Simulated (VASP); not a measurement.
# W (Im-3m) in VASP: relaxation of cell and atoms with r2SCAN

Aim: the relaxation of cell and atoms of W with r2SCAN.

Everything below comes from runs of VASP 6.6.1. Logs are shortened: lines on timing, memory, paths and dates and some standing lists are left out, and cuts for length are marked.

## (1) The cell of the first run

Symmetry: Im-3m, No. 229, cubic system. Conventional cell: a = 3.170 Å, b = 3.170 Å, c = 3.170 Å, α = 90.00°, β = 90.00°, γ = 90.00°. Within 3.6 Å of W (site symmetry m-3m) lie 14 W at 2.74 to 3.17 Å.

## (2) Relaxation of cell and atoms, r2SCAN

File POSCAR:

```
W
1.0
   -1.5848221665      1.5848221665      1.5848221665
    1.5848221665     -1.5848221665      1.5848221665
    1.5848221665      1.5848221665     -1.5848221665
W
1
Direct
    0.0000000000      0.0000000000      0.0000000000
```

File INCAR.step1:

```
SYSTEM = W
PREC     = Accurate       ! precision mode
ENCUT    = 600            ! plane-wave cutoff, eV
ISMEAR   = 0              ! smearing method
SIGMA    = 0.1            ! smearing width, eV
LREAL    = .False.        ! projectors in reciprocal space
LASPH    = .True.         ! aspherical terms in the spheres
NELM     = 100            ! most SCF steps
GGA      = PE             ! functional
ALGO     = Normal         ! electronic algorithm
EDIFF    = 1E-4           ! SCF threshold, eV
LWAVE    = .True.         ! write WAVECAR
LCHARG   = .False.        ! write CHGCAR
```

File INCAR.step2:

```
SYSTEM = W
PREC     = Accurate       ! precision mode
ENCUT    = 600            ! plane-wave cutoff, eV
EDIFF    = 1E-6           ! SCF threshold, eV
ISMEAR   = 0              ! smearing method
SIGMA    = 0.1            ! smearing width, eV
LREAL    = .False.        ! projectors in reciprocal space
LASPH    = .True.         ! aspherical terms in the spheres
NELM     = 100            ! most SCF steps
ALGO     = Normal         ! electronic algorithm
ISIF     = 3              ! what is computed and relaxed
LWAVE    = .False.        ! write WAVECAR
LCHARG   = .False.        ! write CHGCAR
METAGGA  = R2SCAN         ! meta-GGA
LMIXTAU  = .True.       
IBRION   = 2              ! ionic algorithm
NSW      = 80             ! ionic steps
EDIFFG   = -0.01          ! ionic threshold
ISTART   = 1
```

File KPOINTS:

```
regular mesh
0
Gamma
  18 18 18
  0 0 0
```

Potentials or basis: VASP PAW PBE potentials, release 64 (W_sv).

Run with:

```sh
cat potpaw_PBE.64/W_sv/POTCAR > POTCAR
cp INCAR.step1 INCAR
mpirun -np 1 vasp_std > vasp.out
cp INCAR.step2 INCAR
mpirun -np 1 vasp_std > vasp.out
```

OUTCAR:

```text
SYSTEM = W
   PREC = Accurate
   ENCUT = 600
   EDIFF = 1E-6
   ISMEAR = 0
   LREAL = .False.
   LASPH = .True.
   NELM = 100
   ISIF = 3
   METAGGA = R2SCAN
   IBRION = 2
   NSW = 80
   EDIFFG = -0.01
   ISTART = 1

 ion  position               nearest neighbor table
   1  0.000  0.000  0.000-

  LATTYP: Found a body centered cubic cell.
 ALAT       =     3.1696443330

  Lattice vectors:

 A1 = (  -1.5848221665,   1.5848221665,   1.5848221665)
 A2 = (   1.5848221665,  -1.5848221665,   1.5848221665)
 A3 = (   1.5848221665,   1.5848221665,  -1.5848221665)

Analysis of symmetry for initial positions (statically):
=====================================================================
 Subroutine PRICEL returns:
 Original cell was already a primitive cell.

 Routine SETGRP: Setting up the symmetry group for a
 body centered cubic supercell.

 Subroutine GETGRP returns: Found 48 space group operations
 (whereof 48 operations were pure point group operations)
 out of a pool of 48 trial point group operations.

The static configuration has the point symmetry O_h .

Analysis of symmetry for dynamics (positions and initial velocities):
=====================================================================
 Subroutine PRICEL returns:
 Original cell was already a primitive cell.

 Routine SETGRP: Setting up the symmetry group for a
 body centered cubic supercell.

 Subroutine GETGRP returns: Found 48 space group operations
 (whereof 48 operations were pure point group operations)
 out of a pool of 48 trial point group operations.

The dynamic configuration has the point symmetry O_h .

 Subroutine INISYM returns: Found 48 space group operations
 (whereof 48 operations are pure point group operations),
 and found     1 'primitive' translations

----------------------------------------------------------------------------------------

                                     Primitive cell

  volume of cell :      15.9221

  direct lattice vectors                    reciprocal lattice vectors
    -1.584822166  1.584822166  1.584822166     0.000000000  0.315492811  0.315492811
     1.584822166 -1.584822166  1.584822166     0.315492811  0.000000000  0.315492811
     1.584822166  1.584822166 -1.584822166     0.315492811  0.315492811  0.000000000

  length of vectors
     2.744992513  2.744992513  2.744992513     0.446174212  0.446174212  0.446174212

  position of ions in fractional coordinates (direct lattice)
     0.000000000  0.000000000  0.000000000

  ion indices of the primitive-cell ions
   primitive index   ion index
                 1           1

----------------------------------------------------------------------------------------

 KPOINTS: regular mesh

Automatic generation of k-mesh.
 Grid dimensions read from file:
 generate k-points for:   18   18   18

 Generating k-lattice:

  Cartesian coordinates                     Fractional coordinates (reciprocal lattice)
     0.000000000  0.017527378  0.017527378     0.055555556  0.000000000  0.000000000
     0.017527378  0.000000000  0.017527378     0.000000000  0.055555556  0.000000000
     0.017527378  0.017527378  0.000000000     0.000000000  0.000000000  0.055555556

  Length of vectors
     0.024787456  0.024787456  0.024787456

  Shift w.r.t. Gamma in fractional coordinates (k-lattice)
     0.000000000  0.000000000  0.000000000

 Subroutine IBZKPT returns following result:
 ===========================================

 Found    195 irreducible k-points:

 Following reciprocal coordinates:
            Coordinates               Weight
  0.000000  0.000000  0.000000      1.000000
  0.055556  0.000000  0.000000     12.000000
  0.111111  0.000000  0.000000     12.000000
  0.166667  0.000000  0.000000     12.000000
  0.222222  0.000000  0.000000     12.000000
  0.277778  0.000000  0.000000     12.000000
[... 16 lines left out ...]
  0.333333  0.111111  0.000000     48.000000
  0.388889  0.111111  0.000000     48.000000
 [... further k-points ...]
   k-points           NKPTS =    195   k-points in BZ     NKDIM =    195   number of bands    NBANDS=     11
   number of dos      NEDOS =    301   number of ions     NIONS =      1
   total plane-waves  NPLWV =  13824
   dimension x,y,z NGX =    24 NGY =   24 NGZ =   24
   dimension x,y,z NGXF=    48 NGYF=   48 NGZF=   48
   ions per type =               1
   NGX,Y,Z   is equivalent  to a cutoff of  14.54, 14.54, 14.54 a.u.
   NGXF,Y,Z  is equivalent  to a cutoff of  29.07, 29.07, 29.07 a.u.
 SYSTEM =  W
   PREC   = accura    normal or accurate (medium, high low for compatibility)
   ISTART =      1    job   : 0-new  1-cont  2-samecut
   ICHARG =      0    charge: 1-file 2-atom 10-const
   ISPIN  =      1    spin polarized calculation?
   LNONCOLLINEAR =      F non collinear calculations
   LSORBIT =      F    spin-orbit coupling
   LASPH  =      T    aspherical Exc in radial PAW
   ENCUT  =  600.0 eV  44.10 Ry    6.64 a.u.   5.48  5.48  5.48*2*pi/ulx,y,z
   NELM   =    100;   NELMIN=  2; NELMDL=  0     # of ELM steps
   EDIFF  = 0.1E-05   stopping-criterion for ELM
   LREAL  =      F    real-space projection
   EDIFFG = -.1E-01   stopping-criterion for IOM
   NSW    =     80    number of steps for IOM
   IBRION =      2    ionic relax: 0-MD 1-quasi-New 2-CG
   NFREE  =      1    steps in history (QN), initial steepest desc. (CG)
   ISIF   =      3    stress and relaxation
   ISYM   =      2    0-nonsym 1-usesym 2-fastsym
   POTIM  = 0.5000    time-step for ionic-motion
   TEBEG  =    0.0;   TEEND  =   0.0 temperature during run
   PSTRESS=    0.0 pullay stress
   NELECT =      14.0000    total number of electrons
   NUPDOWN=      -1.0000    fix difference up-down
   EMIN   =  10.00;   EMAX   =-10.00  energy-range for DOS
   EFERMI =   0.00;   METHOD = LEGACY
   ISMEAR =     0;   SIGMA  =   0.10  broadening in eV -4-tet -1-fermi 0-gaus
   EFERMI_NEDOS =   21; number of points for ismear=-14 and -15
   IALGO  =     38    algorithm
   IMIX   =      4    mixing-type and parameters
     AMIX     =   0.40;   BMIX     =  1.00
     AMIX_MAG =   1.60;   BMIX_MAG =  1.00
  volume/ion in A,a.u.               =      15.92       107.45
  Fermi-wavevector in a.u.,A,eV,Ry     =   1.568376  2.963802 33.467674  2.459805
  Thomas-Fermi vector in A             =   2.670417
   LORBIT       =      0    0 simple, 1 ext, 2 COOP (PROOUT), +10 PAW based schemes
   METAGGA = R2SCAN    functional components
   LHFCALC =     F    Hartree Fock is set to
   AEXX    =    0.0000 exact exchange contribution
   IVDW    =     0    specifies the selected vdW correction
   LEPSILON=     F    determine dielectric tensor
   LRPA    =     F    only Hartree local field effects (RPA)
 conjugate gradient relaxation of ions
 non-spin polarized calculation
 Gauss-broadening in eV      SIGMA  =   0.10
  energy-cutoff  :      600.00
  volume of cell :       15.92
 maximum number of plane-waves:       555
 NGX is ok and might be reduce to    24

--------------------------------------- Ionic step        1  -------------------------------------------

 number of electron      14.0000002 magnetization

 Free energy of the ion-electron system (eV)
  ---------------------------------------------------
  ext. energy  EPLUGINS =         0.00000000
  ---------------------------------------------------
  free energy    TOTEN  =       -51.34819779 eV

  energy without entropy =      -51.34458916  energy(sigma->0) =      -51.34639347

------------------------ aborting loop because EDIFF is reached ----------------------------------------

  FORCE on cell =-STRESS in cart. coord.  units (eV):
  Direction    XX          YY          ZZ          XY          YZ          ZX
  --------------------------------------------------------------------------------------
  -------------------------------------------------------------------------------------
  Total        0.0878348      0.0878348      0.0878348      0.0000000     -0.0000000      0.0000000
  in kB        8.8384351      8.8384351      8.8384351      0.0000000     -0.0000000      0.0000000
  external PRESSURE =       8.8384351 kB  Pullay stress =       0.0000000 kB
[... 55 lines left out ...]
  energy  without entropy=      -51.3429942577  energy(sigma->0) =      -51.34487409

--------------------------------------- Ionic step        3  -------------------------------------------

 number of electron      14.0000002 magnetization

 Free energy of the ion-electron system (eV)
  ---------------------------------------------------
  ext. energy  EPLUGINS =         0.00000000
  ---------------------------------------------------
  free energy    TOTEN  =       -51.34831516 eV

  energy without entropy =      -51.34467406  energy(sigma->0) =      -51.34649461

 E-fermi :  11.1791     XC(G=0): -14.9117

 val. band max:       11.1695477756   @ k =  -0.1667   0.1667   0.0556
 cond. band min:      11.1911971450   @ k =  -0.3889   0.3889   0.2778
 fundamental gap:      0.0216493693
 Fermi energy:        11.1790805103

 k-point     1 :       0.0000    0.0000    0.0000
  band No.  band energies     occupation
      1     -64.9314      2.00000
      2     -27.8032      2.00000
      3     -27.8032      2.00000
      4     -27.8032      2.00000
      5       1.0975      2.00000
      6       9.9178      2.00000
      7       9.9178      2.00000
      8       9.9178      2.00000
      9      13.7361      0.00000
     10      13.7362      0.00000
     11      26.4283      0.00000
[... 309 lines left out ...]
 k-point    24 :       0.3889    0.1111    0.0000
  band No.  band energies     occupation
      1     -64.7846      2.00000
      2     -29.0616      2.00000
      3     -28.2732      2.00000
      4     -27.8696      2.00000
      5       5.1219      2.00000
      6       7.6272      2.00000
      7      10.4616      2.00000
      8      13.4192      0.00000
      9      14.8096      0.00000
     10      17.7563      0.00000
     11      22.6003      0.00000

 [... further k-points ...]

------------------------ aborting loop because EDIFF is reached ----------------------------------------

  FORCE on cell =-STRESS in cart. coord.  units (eV):
  Direction    XX          YY          ZZ          XY          YZ          ZX
  --------------------------------------------------------------------------------------
  -------------------------------------------------------------------------------------
  Total       -0.0003068     -0.0003068     -0.0003068      0.0000000      0.0000000      0.0000000
  in kB       -0.0307916     -0.0307916     -0.0307916      0.0000000      0.0000000      0.0000000
  external PRESSURE =      -0.0307916 kB  Pullay stress =       0.0000000 kB
[... 16 lines left out ...]
  FREE ENERGIE OF THE ION-ELECTRON SYSTEM (eV)
  ---------------------------------------------------
  free  energy   TOTEN  =       -51.3483151606 eV

  energy  without entropy=      -51.3446740557  energy(sigma->0) =      -51.34649461

 reached required accuracy - stopping structural energy minimisation
```

It took 3.5 min on 1 thread of AMD EPYC 9R45 (Zen 5), shared host; peak memory 0.15 GiB.

What came out:

| Quantity | Value |
| --- | --- |
| Free energy | -51.3483 eV |
| Relaxed volume | 15.97 Å³/atom |
| Relaxed cell | a = 2.748 Å, b = 2.748 Å, c = 2.748 Å, α = 109.47°, β = 109.47°, γ = 109.47° |
| Space group after relaxing (to 0.1 Å) | Im-3m (No. 229) |
| Energy gained by relaxing | 0.1 meV/atom |
| Ionic steps | 3 |
| Pressure after relaxing | 0.0 GPa |
| Band gap on the k mesh | zero (bands 7 and 8 overlap by 6.56 eV) |

Step by step:
```csv
step,energy change (eV),largest force (eV/Å),pressure (GPa),volume (Å³)
1,0.0000,0.0000,0.88,15.92
2,0.0014,0.0000,-3.12,16.13
3,-0.0001,0.0000,0.00,15.97
```

Final structure:
```
W
1.0
    -1.58628    1.58628    1.58628
     1.58628   -1.58628    1.58628
     1.58628    1.58628   -1.58628
W
1
Direct
  0.00000 0.00000 0.00000
```

Caveat: the PAW data sets were made with another functional, which shifts forces and pressure a little; spin-orbit coupling is left out, which moves the levels of the heavy elements.

The gap in the log of VASP goes by the Fermi energy; the results here count the filled bands.